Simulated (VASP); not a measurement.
Tl2I, 6 atoms in the cell. The structure is tetragonal, space group P4_2/mnm (No. 136). Conventional cell: a = 6.927 Å, b = 6.927 Å, c = 4.461 Å, α = 90.00°, β = 90.00°, γ = 90.00°. Tl (site symmetry m2m) has 3 I at 2.93 to 3.00 Å and 1 Tl at 3.80 Å within 3.9 Å. I (site symmetry mmm) has 6 Tl at 2.93 to 3.00 Å within 3.9 Å. 

- Program: VASP 6.6.1
- Task: relaxation of cell and atoms
- Functional: PBE
- Potentials or basis: VASP PAW PBE potentials, release 64 (Tl_d, I)
- Cutoff: 600 eV
- k mesh: 4 × 4 × 4
- Occupations: gaussian, width 0.1 eV
- Spin: no spin polarisation
- Dipole correction: no
- Further INCAR settings: ALGO = Normal; EDIFF = 1e-07; IBRION = 2; EDIFFG = -0.04; NSW = 90; ISIF = 3

Potentials or basis: VASP PAW PBE potentials, release 64 (Tl_d, I).

Launch:

```bash
$ cat potpaw_PBE.64/Tl_d/POTCAR potpaw_PBE.64/I/POTCAR > POTCAR
$ mpirun -np 1 vasp_std > vasp.out
```

Hardware: 1 thread of AMD EPYC 7R13 Processor (Zen 3), on a shared host.

Question: Estimate the wall time of this run.

Answer: Wall time 44 min on 1 thread of AMD EPYC 7R13 Processor (Zen 3), on a shared host, peak memory 0.4 GiB. Counts: scf iterations 243, k points 18, ion steps 23.
